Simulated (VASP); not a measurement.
# Pd (P-1) in VASP: single point with PBEsol

Aim: the single point of Pd with PBEsol.

Everything below comes from runs of VASP 6.6.1. Logs are shortened: lines on timing, memory, paths and dates and some standing lists are left out, and cuts for length are marked.

## (1) The cell of the first run

The typed cell holds 1 atom: a = 2.800 Å, b = 2.861 Å, c = 2.788 Å, α = 108.08°, β = 108.80°, γ = 111.33°.

## (2) Single point, PBEsol (the cell strained at random)

File INCAR:

```
SYSTEM = Pd
PREC = Accurate
ENCUT = 520
EDIFF = 1E-6
ISMEAR = 0
SIGMA = 0.1
LREAL = .FALSE.
LASPH = .TRUE.
NELM = 100
ALGO = Fast
ISIF = 2
LWAVE = .FALSE.
LCHARG = .FALSE.
GGA = PS
NBANDS = 11
```

File KPOINTS:

```
regular mesh
0
G
  16 16 16
  0 0 0
```

File POSCAR:

```
Pd
1.0
   -1.6472788037      1.6318704499      1.5702999259
    1.6906108681     -1.6414299184      1.6231914588
    1.6269334876      1.6210846022     -1.5798593944
Pd
1
Direct
    0.0000000000      0.0000000000      0.0000000000
```

Potentials or basis: VASP PAW PBE potentials, release 64 (Pd).

Started as:

```bash
$ cat potpaw_PBE.64/Pd/POTCAR > POTCAR
$ mpirun -np 1 vasp_std > vasp.out
```

OUTCAR:

```text
SYSTEM = Pd
   PREC = Accurate
   ENCUT = 520
   EDIFF = 1E-6
   ISMEAR = 0
   LREAL = .FALSE.
   LASPH = .TRUE.
   NELM = 100
   ISIF = 2
   GGA = PS

 ion  position               nearest neighbor table
   1  0.000  0.000  0.000-

  LATTYP: Found a triclinic cell.
 ALAT       =     8.4896253018
 B/A-ratio  =     0.3831774202
 C/A-ratio  =     0.3762003089
 COS(alpha) =     0.0060162661
 COS(beta)  =     0.1990697380
 COS(gamma) =     0.9615029363

  Lattice vectors:

 A1 = (  -1.7313015003,   8.1473400226,  -1.6423103958)
 A2 = (  -0.0203453161,   3.2529550521,  -0.0095594685)
 A3 = (  -0.0433320644,   0.0095594685,  -3.1934913847)

Analysis of symmetry for initial positions (statically):
=====================================================================
 Subroutine PRICEL returns:
 Original cell was already a primitive cell.

 Routine SETGRP: Setting up the symmetry group for a
 triclinic supercell.

 Subroutine GETGRP returns: Found  2 space group operations
 (whereof  2 operations were pure point group operations)
 out of a pool of  2 trial point group operations.

The static configuration has the point symmetry S_2 .

Analysis of symmetry for dynamics (positions and initial velocities):
=====================================================================
 Subroutine PRICEL returns:
 Original cell was already a primitive cell.

 Routine SETGRP: Setting up the symmetry group for a
 triclinic supercell.

 Subroutine GETGRP returns: Found  2 space group operations
 (whereof  2 operations were pure point group operations)
 out of a pool of  2 trial point group operations.

The dynamic configuration has the point symmetry S_2 .

 Subroutine INISYM returns: Found  2 space group operations
 (whereof  2 operations are pure point group operations),
 and found     1 'primitive' translations

----------------------------------------------------------------------------------------

                                     Primitive cell

  volume of cell :      17.2279

  direct lattice vectors                    reciprocal lattice vectors
    -1.647278804  1.631870450  1.570299926    -0.002211652  0.308321978  0.314089850
     1.690610868 -1.641429918  1.623191459     0.297407316  0.002768489  0.309109709
     1.626933488  1.621084602 -1.579859394     0.303366275  0.309300795 -0.003190469

  length of vectors
     2.800423268  2.861329725  2.787612521     0.440136078  0.428961057  0.433253110

  position of ions in fractional coordinates (direct lattice)
     0.000000000  0.000000000  0.000000000

  ion indices of the primitive-cell ions
   primitive index   ion index
                 1           1

----------------------------------------------------------------------------------------

 KPOINTS: regular mesh

Automatic generation of k-mesh.
 Grid dimensions read from file:
 generate k-points for:   16   16   16

 Generating k-lattice:

  Cartesian coordinates                     Fractional coordinates (reciprocal lattice)
    -0.000138228  0.019270124  0.019630616     0.062500000  0.000000000  0.000000000
     0.018587957  0.000173031  0.019319357    -0.000000000  0.062500000  0.000000000
     0.018960392  0.019331300 -0.000199404     0.000000000 -0.000000000  0.062500000

  Length of vectors
     0.027508505  0.026810066  0.027078319

  Shift w.r.t. Gamma in fractional coordinates (k-lattice)
     0.000000000  0.000000000  0.000000000

 Subroutine IBZKPT returns following result:
 ===========================================

 Found   2052 irreducible k-points:

 Following reciprocal coordinates:
            Coordinates               Weight
  0.000000  0.000000  0.000000      1.000000
  0.062500  0.000000 -0.000000      2.000000
  0.125000  0.000000 -0.000000      2.000000
  0.187500 -0.000000  0.000000      2.000000
  0.250000  0.000000 -0.000000      2.000000
  0.312500 -0.000000  0.000000      2.000000
[... 16 lines left out ...]
 -0.187500  0.062500  0.000000      2.000000
 -0.125000  0.062500  0.000000      2.000000
 [... further k-points ...]
   k-points           NKPTS =   2052   k-points in BZ     NKDIM =   2052   number of bands    NBANDS=     11
   number of dos      NEDOS =    301   number of ions     NIONS =      1
   total plane-waves  NPLWV =  13824
   dimension x,y,z NGX =    24 NGY =   24 NGZ =   24
   dimension x,y,z NGXF=    48 NGYF=   48 NGZF=   48
   ions per type =               1
   NGX,Y,Z   is equivalent  to a cutoff of  14.25, 13.94, 14.31 a.u.
   NGXF,Y,Z  is equivalent  to a cutoff of  28.49, 27.89, 28.63 a.u.
 SYSTEM =  Pd
   PREC   = accura    normal or accurate (medium, high low for compatibility)
   ISTART =      0    job   : 0-new  1-cont  2-samecut
   ICHARG =      2    charge: 1-file 2-atom 10-const
   ISPIN  =      1    spin polarized calculation?
   LNONCOLLINEAR =      F non collinear calculations
   LSORBIT =      F    spin-orbit coupling
   LASPH  =      T    aspherical Exc in radial PAW
   ENCUT  =  520.0 eV  38.22 Ry    6.18 a.u.   5.21  5.32  5.18*2*pi/ulx,y,z
   NELM   =    100;   NELMIN=  2; NELMDL= -5     # of ELM steps
   EDIFF  = 0.1E-05   stopping-criterion for ELM
   LREAL  =      F    real-space projection
   EDIFFG = 0.1E-04   stopping-criterion for IOM
   NSW    =      0    number of steps for IOM
   IBRION =     -1    ionic relax: 0-MD 1-quasi-New 2-CG
   NFREE  =      0    steps in history (QN), initial steepest desc. (CG)
   ISIF   =      2    stress and relaxation
   ISYM   =      2    0-nonsym 1-usesym 2-fastsym
   POTIM  = 0.5000    time-step for ionic-motion
   TEBEG  =    0.0;   TEEND  =   0.0 temperature during run
   PSTRESS=    0.0 pullay stress
   NELECT =      10.0000    total number of electrons
   NUPDOWN=      -1.0000    fix difference up-down
   EMIN   =  10.00;   EMAX   =-10.00  energy-range for DOS
   EFERMI =   0.00;   METHOD = LEGACY
   ISMEAR =     0;   SIGMA  =   0.10  broadening in eV -4-tet -1-fermi 0-gaus
   EFERMI_NEDOS =   21; number of points for ismear=-14 and -15
   IALGO  =     68    algorithm
   IMIX   =      4    mixing-type and parameters
     AMIX     =   0.40;   BMIX     =  1.00
     AMIX_MAG =   1.60;   BMIX_MAG =  1.00
  volume/ion in A,a.u.               =      17.23       116.26
  Fermi-wavevector in a.u.,A,eV,Ry     =   1.365622  2.580651 25.373811  1.864923
  Thomas-Fermi vector in A             =   2.491834
   LORBIT       =      0    0 simple, 1 ext, 2 COOP (PROOUT), +10 PAW based schemes
   GGA     = PS    functional components
   LHFCALC =     F    Hartree Fock is set to
   AEXX    =    0.0000 exact exchange contribution
   IVDW    =     0    specifies the selected vdW correction
   LEPSILON=     F    determine dielectric tensor
   LRPA    =     F    only Hartree local field effects (RPA)
 non-spin polarized calculation
 RMM-DIIS sequential band-by-band and
 Gauss-broadening in eV      SIGMA  =   0.10
  energy-cutoff  :      520.00
  volume of cell :       17.23
 maximum number of plane-waves:       475
 NGX is ok and might be reduce to    24

 number of electron      10.0000000 magnetization

 Free energy of the ion-electron system (eV)
  ---------------------------------------------------
  ext. energy  EPLUGINS =         0.00000000
  ---------------------------------------------------
  free energy    TOTEN  =        -5.70866505 eV

  energy without entropy =       -5.70043896  energy(sigma->0) =       -5.70455201

 E-fermi :   7.2267     XC(G=0): -12.4308

 val. band max:        7.2261250795   @ k =  -0.0625  -0.4375   0.3750
 cond. band min:       7.2269756174   @ k =  -0.2500   0.4375   0.4375
 fundamental gap:      0.0008505379
 Fermi energy:         7.2266826908

 k-point     1 :       0.0000    0.0000    0.0000
  band No.  band energies     occupation
      1       1.1259      2.00000
      2       4.7175      2.00000
      3       4.8640      2.00000
      4       5.0900      2.00000
      5       6.3879      2.00000
      6       6.5900      2.00000
      7      25.6849      0.00000
      8      26.1180      0.00000
      9      26.5436      0.00000
     10      33.0611      0.00000
     11      33.1146      0.00000

 k-point     2 :       0.0625    0.0000   -0.0000
  band No.  band energies     occupation
      1       1.2611      2.00000
      2       4.7214      2.00000
      3       4.9180      2.00000
      4       5.0765      2.00000
      5       6.3916      2.00000
      6       6.5469      2.00000
      7      25.7797      0.00000
      8      26.0755      0.00000
      9      26.4198      0.00000
     10      31.5112      0.00000
     11      32.1657      0.00000

 k-point     3 :       0.1250    0.0000   -0.0000
  band No.  band energies     occupation
      1       1.6507      2.00000
      2       4.6509      2.00000
      3       5.0337      2.00000
      4       5.1621      2.00000
      5       6.3860      2.00000
      6       6.4692      2.00000
      7      25.4338      0.00000
      8      25.9140      0.00000
      9      26.3208      0.00000
     10      30.4240      0.00000
     11      30.6135      0.00000

 k-point     4 :       0.1875   -0.0000    0.0000
  band No.  band energies     occupation
      1       2.2292      2.00000
      2       4.5052      2.00000
      3       5.0232      2.00000
      4       5.5576      2.00000
      5       6.3328      2.00000
      6       6.4754      2.00000
      7      23.9092      0.00000
      8      25.1398      0.00000
      9      26.8095      0.00000
     10      28.9438      0.00000
     11      29.7609      0.00000
[... 239 lines left out ...]
 k-point    22 :      -0.2500    0.0625    0.0000
  band No.  band energies     occupation
      1       2.6158      2.00000
      2       4.4337      2.00000
      3       4.9588      2.00000
      4       5.9432      2.00000
      5       6.2574      2.00000
      6       6.5430      2.00000
      7      22.8962      0.00000
      8      24.0824      0.00000
      9      26.8377      0.00000
     10      27.8480      0.00000
     11      30.4429      0.00000

 k-point    23 :      -0.1875    0.0625    0.0000
  band No.  band energies     occupation
      1       2.0058      2.00000
      2       4.5961      2.00000
      3       4.9470      2.00000
      4       5.4581      2.00000
      5       6.2712      2.00000
      6       6.5215      2.00000
      7      24.6205      0.00000
      8      25.2852      0.00000
      9      26.6003      0.00000
     10      29.1148      0.00000
     11      30.4294      0.00000

 k-point    24 :      -0.1250    0.0625    0.0000
  band No.  band energies     occupation
      1       1.5155      2.00000
      2       4.7043      2.00000
      3       4.9301      2.00000
      4       5.1834      2.00000
      5       6.3187      2.00000
      6       6.5446      2.00000
      7      25.3271      0.00000
      8      26.0738      0.00000
      9      26.5051      0.00000
     10      30.3616      0.00000
     11      31.1496      0.00000

 [... further k-points ...]

------------------------ aborting loop because EDIFF is reached ----------------------------------------

  FORCE on cell =-STRESS in cart. coord.  units (eV):
  Direction    XX          YY          ZZ          XY          YZ          ZX
  --------------------------------------------------------------------------------------
  -------------------------------------------------------------------------------------
  Total       -2.1730741     -2.2293985     -2.2473106      0.0637256      0.0189827     -0.1386035
  in kB     -202.0932550   -207.3313532   -208.9971558      5.9264016      1.7653676    -12.8899545
  external PRESSURE =    -206.1405880 kB  Pullay stress =       0.0000000 kB

 VOLUME and BASIS-vectors are now :
 -----------------------------------------------------------------------------
  energy-cutoff  :      520.00
  volume of cell :       17.23
      direct lattice vectors                 reciprocal lattice vectors
    -1.647278804  1.631870450  1.570299926    -0.002211652  0.308321978  0.314089850
     1.690610868 -1.641429918  1.623191459     0.297407316  0.002768489  0.309109709
     1.626933488  1.621084602 -1.579859394     0.303366275  0.309300795 -0.003190469

 POSITION                                       TOTAL-FORCE (eV/Angst)
 -----------------------------------------------------------------------------------
      0.00000      0.00000      0.00000        -0.000000      0.000000      0.000000
 -----------------------------------------------------------------------------------
    total drift:                                0.000000      0.000000      0.000000

  FREE ENERGIE OF THE ION-ELECTRON SYSTEM (eV)
  ---------------------------------------------------
  free  energy   TOTEN  =        -5.7086650528 eV

  energy  without entropy=       -5.7004389642  energy(sigma->0) =       -5.70455201
```

Run time: 1.7 min. Hardware: 1 thread of Intel Xeon 6975P-C (Granite Rapids), shared host; peak memory 0.47 GiB.

Results:

- Free energy: -5.7087 eV
- Pressure: -20.6 GPa
- Band gap on the k mesh: zero (bands 5 and 6 overlap by 1.32 eV)

Caveat: the cell differs from its parent crystal (the cell strained at random); the cell stands under tension; the PAW data sets were made with another functional, which shifts forces and pressure a little.
